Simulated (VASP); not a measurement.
# SiO2 (P4_2/mnm) in VASP: dielectric tensor with LDA

Aim: the dielectric tensor of SiO2 with LDA.

Everything below comes from runs of VASP 6.6.1. Logs are shortened: lines on timing, memory, paths and dates and some standing lists are left out, and cuts for length are marked.

## (1) The cell of the first run

The structure is tetragonal, space group P4_2/mnm (No. 136). Conventional cell: a = 4.177 Å, b = 4.177 Å, c = 2.665 Å, α = 90.00°, β = 90.00°, γ = 90.00°. Si (site symmetry mmm) has 6 O at 1.76 to 1.81 Å within 2.3 Å. O (site symmetry m2m) has 3 Si at 1.76 to 1.81 Å and 1 O at 2.29 Å within 2.3 Å.

## (2) Dielectric tensor, LDA

INCAR reads:

```
PREC     = Accurate       # precision mode
ENCUT    = 520            # plane-wave cutoff, eV
EDIFF    = 1E-8           # SCF threshold, eV
ISMEAR   = 0              # smearing method
SIGMA    = 0.01           # smearing width, eV
LREAL    = False          # projectors in reciprocal space
LASPH    = True           # aspherical terms in the spheres
NELM     = 120            # most SCF steps
ALGO     = Normal         # electronic algorithm
ISIF     = 2              # what is computed and relaxed
LWAVE    = False          # write WAVECAR
LCHARG   = False          # write CHGCAR
GGA      = CA             # functional
LEPSILON = True           # dielectric tensor by DFPT
GGA_COMPAT= False
```

KPOINTS reads:

```
Automatic mesh
0
Gamma
  4 4 6
```

POSCAR reads:

```
SiO2
1.0
    4.1773000000      0.0000000000      0.0000000000
    0.0000000000      4.1773000000      0.0000000000
    0.0000000000      0.0000000000      2.6652000000
Si O
2 4
Direct
    0.0000000000      0.0000000000      0.0000000000
    0.5000000000      0.5000000000      0.5000000000
    0.3059000000      0.3059000000      0.0000000000
    0.1941000000      0.8059000000      0.5000000000
    0.6941000000      0.6941000000      0.0000000000
    0.8059000000      0.1941000000      0.5000000000
```

Potentials or basis: VASP PAW LDA potentials, release 64 (Si, O).

Run with:

```console
$ cat potpaw_LDA.64/Si/POTCAR potpaw_LDA.64/O/POTCAR > POTCAR
$ mpirun -np 1 vasp_std > vasp.out
```

OUTCAR:

```text
PREC = Accurate
   ENCUT = 520
   EDIFF = 1E-8
   ISMEAR = 0
   LREAL = False
   LASPH = True
   NELM = 120
   ISIF = 2
   GGA = CA
   LEPSILON = True

 ion  position               nearest neighbor table
   1  0.000  0.000  0.000-   4 1.76   6 1.76   4 1.76   6 1.76   5 1.81   3 1.81
   2  0.500  0.500  0.500-   3 1.76   5 1.76   3 1.76   5 1.76   4 1.81   6 1.81
   3  0.306  0.306  0.000-   2 1.76   2 1.76   1 1.81
   4  0.194  0.806  0.500-   1 1.76   1 1.76   2 1.81
   5  0.694  0.694  0.000-   2 1.76   2 1.76   1 1.81
   6  0.806  0.194  0.500-   1 1.76   1 1.76   2 1.81

  LATTYP: Found a simple tetragonal cell.
 ALAT       =     4.1773000000
 C/A-ratio  =     0.6380197735

  Lattice vectors:

 A1 = (   4.1773000000,   0.0000000000,   0.0000000000)
 A2 = (   0.0000000000,   4.1773000000,   0.0000000000)
 A3 = (   0.0000000000,   0.0000000000,   2.6652000000)

Analysis of symmetry for initial positions (statically):
=====================================================================
 Subroutine PRICEL returns:
 Original cell was already a primitive cell.

 Routine SETGRP: Setting up the symmetry group for a
 simple tetragonal supercell.

 Subroutine GETGRP returns: Found 16 space group operations
 (whereof  8 operations were pure point group operations)
 out of a pool of 16 trial point group operations.

The static configuration has the point symmetry D_2h.
 The point group associated with its full space group is D_4h.

Analysis of symmetry for dynamics (positions and initial velocities):
=====================================================================
 Subroutine PRICEL returns:
 Original cell was already a primitive cell.

 Routine SETGRP: Setting up the symmetry group for a
 simple tetragonal supercell.

 Subroutine GETGRP returns: Found 16 space group operations
 (whereof  8 operations were pure point group operations)
 out of a pool of 16 trial point group operations.

The dynamic configuration has the point symmetry D_2h.
 The point group associated with its full space group is D_4h.

 Subroutine INISYM returns: Found 16 space group operations
 (whereof  8 operations are pure point group operations),
 and found     1 'primitive' translations

----------------------------------------------------------------------------------------

                                     Primitive cell

  volume of cell :      46.5073

  direct lattice vectors                    reciprocal lattice vectors
     4.177300000  0.000000000  0.000000000     0.239389079  0.000000000  0.000000000
     0.000000000  4.177300000  0.000000000     0.000000000  0.239389079  0.000000000
     0.000000000  0.000000000  2.665200000     0.000000000  0.000000000  0.375206363

  length of vectors
     4.177300000  4.177300000  2.665200000     0.239389079  0.239389079  0.375206363

  position of ions in fractional coordinates (direct lattice)
     0.000000000  0.000000000  0.000000000
     0.500000000  0.500000000  0.500000000
     0.305900000  0.305900000  0.000000000
     0.194100000  0.805900000  0.500000000
     0.694100000  0.694100000  0.000000000
     0.805900000  0.194100000  0.500000000

  ion indices of the primitive-cell ions
   primitive index   ion index
                 1           1
                 2           2
                 3           3
                 4           4
                 5           5
                 6           6

----------------------------------------------------------------------------------------

 KPOINTS: Automatic mesh

Automatic generation of k-mesh.
 Grid dimensions read from file:
 generate k-points for:    4    4    6

 Generating k-lattice:

[... 97 lines left out ...]
   NGX = 15   NGY = 15   NGZ =  9

--------------------------------------- Ionic step        1  -------------------------------------------

 number of electron      31.9999974 magnetization

 E-fermi :   8.2366     XC(G=0): -12.7389

 val. band max:        8.1168915511   @ k =   0.0000   0.0000   0.0000
 cond. band min:      13.7408847654   @ k =   0.0000   0.0000   0.0000
 fundamental gap:      5.6239932143
 Fermi energy:         8.2366463971

 k-point     1 :       0.0000    0.0000    0.0000
  band No.  band energies     occupation
      1     -14.3172      2.00000
      2     -10.5632      2.00000
      3     -10.5632      2.00000
      4     -10.3282      2.00000
      5      -2.8153      2.00000
      6       1.5782      2.00000
[... 541 lines left out ...]
     19      18.8693      0.00000
     20      18.8693      0.00000

  FORCE on cell =-STRESS in cart. coord.  units (eV):
  Direction    XX          YY          ZZ          XY          YZ          ZX
  --------------------------------------------------------------------------------------
  -------------------------------------------------------------------------------------
  Total       -0.9205310     -0.9205310     -0.3973855     -0.0000000      0.0000000      0.0000000
  in kB      -31.7123106    -31.7123106    -13.6899387     -0.0000000      0.0000000      0.0000000
  external PRESSURE =     -25.7048533 kB  Pullay stress =       0.0000000 kB

 VOLUME and BASIS-vectors are now :
 -----------------------------------------------------------------------------
  energy-cutoff  :      520.00
  volume of cell :       46.51
      direct lattice vectors                 reciprocal lattice vectors
     4.177300000  0.000000000  0.000000000     0.239389079  0.000000000  0.000000000
     0.000000000  4.177300000  0.000000000     0.000000000  0.239389079  0.000000000
     0.000000000  0.000000000  2.665200000     0.000000000  0.000000000  0.375206363

 POSITION                                       TOTAL-FORCE (eV/Angst)
 -----------------------------------------------------------------------------------
      0.00000      0.00000      0.00000         0.000000      0.000000      0.000000
      2.08865      2.08865      1.33260         0.000000      0.000000      0.000000
      1.27784      1.27784      0.00000         0.002489      0.002489      0.000000
      0.81081      3.36649      1.33260        -0.002489      0.002489      0.000000
      2.89946      2.89946      0.00000        -0.002489     -0.002489     -0.000000
      3.36649      0.81081      1.33260         0.002489     -0.002489     -0.000000
 -----------------------------------------------------------------------------------
    total drift:                                0.000000      0.000000     -0.000000

  FREE ENERGIE OF THE ION-ELECTRON SYSTEM (eV)
  ---------------------------------------------------
  free  energy   TOTEN  =       -51.9664498770 eV

  energy  without entropy=      -51.9664498770  energy(sigma->0) =      -51.96644988

 HEAD OF MICROSCOPIC STATIC DIELECTRIC TENSOR (INDEPENDENT PARTICLE, excluding Hartree and local field effects)
 ------------------------------------------------------
           3.485364     0.000000     0.000000
           0.000000     3.485364     0.000000
           0.000000     0.000000     3.702212
 ------------------------------------------------------

 Free energy of the ion-electron system (eV)
  ---------------------------------------------------
  ---------------------------------------------------
  free energy    TOTEN  =        -0.32222874 eV

  energy without entropy =       -0.32222874

------------------------ aborting loop because EDIFF is reached ----------------------------------------

--------------------------------------- Ionic step        2  -------------------------------------------

------------------------ aborting loop because EDIFF is reached ----------------------------------------

--------------------------------------- Ionic step        3  -------------------------------------------

 Free energy of the ion-electron system (eV)
  ---------------------------------------------------
  ---------------------------------------------------
  free energy    TOTEN  =        -0.34679336 eV

  energy without entropy =       -0.34679336

------------------------ aborting loop because EDIFF is reached ----------------------------------------

 PIEZOELECTRIC TENSOR FIELD DIRECTION 3  (e Angst)
 -----------------------------------------------------------------------------
    -0.00049  0.00000  0.00000           ( -0.00003  0.00000  0.00000)
     0.00000 -0.00049  0.00000           (  0.00000 -0.00003  0.00000)
     0.00000  0.00000 -0.00040           (  0.00000  0.00000 -0.00009)

 PIEZOELECTRIC TENSOR FIELD DIRECTION 3  (C/m^2)
 -----------------------------------------------------------------------------
    -0.00017  0.00000  0.00000
     0.00000 -0.00017  0.00000
     0.00000  0.00000 -0.00014

 MACROSCOPIC STATIC DIELECTRIC TENSOR (including local field effects in DFT)
 ------------------------------------------------------
           3.371649    -0.000000     0.000000
          -0.000000     3.371649     0.000000
           0.000000     0.000000     3.547511
 ------------------------------------------------------

 PIEZOELECTRIC TENSOR (including local field effects)  for field in x, y, z        (e  Angst)
          XX          YY          ZZ          XY          YZ          ZX
  --------------------------------------------------------------------------------
  x     0.00000     0.00000     0.00000     0.00000     0.00000     0.00000
  y     0.00000     0.00000     0.00000     0.00000     0.00000     0.00000
  z     0.00000     0.00000     0.00000     0.00000     0.00000     0.00000

 PIEZOELECTRIC TENSOR (including local field effects)  for field in x, y, z        (C/m^2)
          XX          YY          ZZ          XY          YZ          ZX
  --------------------------------------------------------------------------------
  x     0.00000     0.00000     0.00000     0.00000     0.00000     0.00000
  y     0.00000     0.00000     0.00000     0.00000     0.00000     0.00000
  z     0.00000     0.00000     0.00000     0.00000     0.00000     0.00000

 BORN EFFECTIVE CHARGES (including local field effects) (in |e|, cummulative output)
 ---------------------------------------------------------------------------------
 ion    1
    1     3.78913     0.36662     0.00000
    2     0.36662     3.78913     0.00000
    3     0.00000     0.00000     4.03208
 ion    2
    1     3.78913    -0.36662     0.00000
    2    -0.36662     3.78913     0.00000
    3     0.00000     0.00000     4.03208
 ion    3
    1    -1.89457    -0.55649     0.00000
    2    -0.55649    -1.89457     0.00000
    3     0.00000     0.00000    -2.01604
 ion    4
    1    -1.89457     0.55649     0.00000
    2     0.55649    -1.89457     0.00000
    3     0.00000     0.00000    -2.01604
 ion    5
    1    -1.89457    -0.55649     0.00000
    2    -0.55649    -1.89457     0.00000
    3     0.00000     0.00000    -2.01604
 ion    6
    1    -1.89457     0.55649     0.00000
    2     0.55649    -1.89457     0.00000
    3     0.00000     0.00000    -2.01604
```

Wall time 2.6 min (1 thread of Intel Xeon 8481C, shared host); peak memory 0.21 GiB.

Results:

| Property | Result |
| --- | --- |
| Band gap on the k mesh | 5.62 eV |
| Electronic dielectric tensor (diagonal) | 3.37, 3.37, 3.55 |
| Born charges (mean of the diagonal) | Si +3.87; O -1.94 e |

Levels at points of the mesh, in eV from the valence-band top:
```
           k point  band 14  band 15  band 16  band 17  band 18  band 19
(0.00, 0.00, 0.00)    -0.90    -0.90     0.00     5.62     6.44     8.33
(0.50, 0.00, 0.00)    -2.73    -1.09    -1.09     7.63     7.63     8.88
(0.50, 0.50, 0.00)    -2.72    -2.33    -2.33     7.28     7.28     9.87
(0.00, 0.00, 0.50)    -3.17    -2.73    -2.73     8.90     8.90    12.39
(0.50, 0.00, 0.50)    -2.33    -1.80    -1.80     8.59     8.59     9.70
(0.50, 0.50, 0.50)    -1.80    -1.58    -1.58     7.04     7.04    10.75
```

Electronic dielectric tensor:
```
3.37 0.00 0.00
0.00 3.37 0.00
0.00 0.00 3.55
```

Born effective charge tensors (e):
atom 1, Si
```
3.79 0.37 0.00
0.37 3.79 0.00
0.00 0.00 4.03
```
atom 2, Si
```
 3.79 -0.37  0.00
-0.37  3.79  0.00
 0.00  0.00  4.03
```
atom 3, O
```
-1.89 -0.56  0.00
-0.56 -1.89  0.00
 0.00  0.00 -2.02
```
atom 4, O
```
-1.89  0.56  0.00
 0.56 -1.89  0.00
 0.00  0.00 -2.02
```
atom 5, O
```
-1.89 -0.56  0.00
-0.56 -1.89  0.00
 0.00  0.00 -2.02
```
atom 6, O
```
-1.89  0.56  0.00
 0.56 -1.89  0.00
 0.00  0.00 -2.02
```
